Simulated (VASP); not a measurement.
Set up this calculation in VASP 6.6.1, as the native input.

| Property | Result |
| --- | --- |
| Task | single point |
| Functional | LDA |
| Potentials or basis | VASP PAW LDA potentials, release 64 (Li_sv, Fe, P) |
| Cutoff | 520 eV |
| k mesh | 10 × 10 × 6 |
| Occupations | gaussian, width 0.1 eV |
| Spin | no spin polarisation |
| Dipole correction | no |
| Further INCAR settings | ALGO = Normal; EDIFF = 1e-06; NBANDS = 25 |

The structure of LiFeP lies in POSCAR:

```
LiFeP
1.0
    3.6132674346      0.0000000000      0.0000000000
    0.0000000000      3.6132674346      0.0000000000
    0.0000000000      0.0000000000      5.7379586233
Li Fe P
2 2 2
Direct
    0.5000000000      0.0000000000      0.6548986768
    0.0000000000      0.5000000000      0.3451013232
    0.0000000000      0.0000000000      0.0000000000
    0.5000000000      0.5000000000      0.0000000000
    0.5000000000      0.0000000000      0.2085834253
    0.0000000000      0.5000000000      0.7914165747
```

These files were run (other wordings do the same):

INCAR

```
  ALGO = Normal
  EDIFF = 1E-6
  ENCUT = 520
  GGA = CA
  ISIF = 2
  ISMEAR = 0
  LASPH = True
  LCHARG = False
  LREAL = False
  LWAVE = False
  NBANDS = 25
  NELM = 100
  PREC = Accurate
  SIGMA = 0.1
```

KPOINTS

```
k-points
0
Gamma
  10 10 6
```

Potentials or basis: VASP PAW LDA potentials, release 64 (Li_sv, Fe, P).

Run with:

```bash
$ cat potpaw_LDA.64/Li_sv/POTCAR potpaw_LDA.64/Fe/POTCAR potpaw_LDA.64/P/POTCAR > POTCAR
$ mpirun -np 1 vasp_std > vasp.out
```

Results of the run:

```json
{
  "Largest force": "0.061 eV/Å",
  "Band gap on the k mesh": "zero (bands 16 and 17 overlap by 0.60 eV)"
}
```

Caveat: the run has no spin polarisation.

Wall time 110 s on 1 thread of Intel(R) Xeon(R) Platinum 8559C (Emerald Rapids) (shared host), peak memory 0.26 GiB.
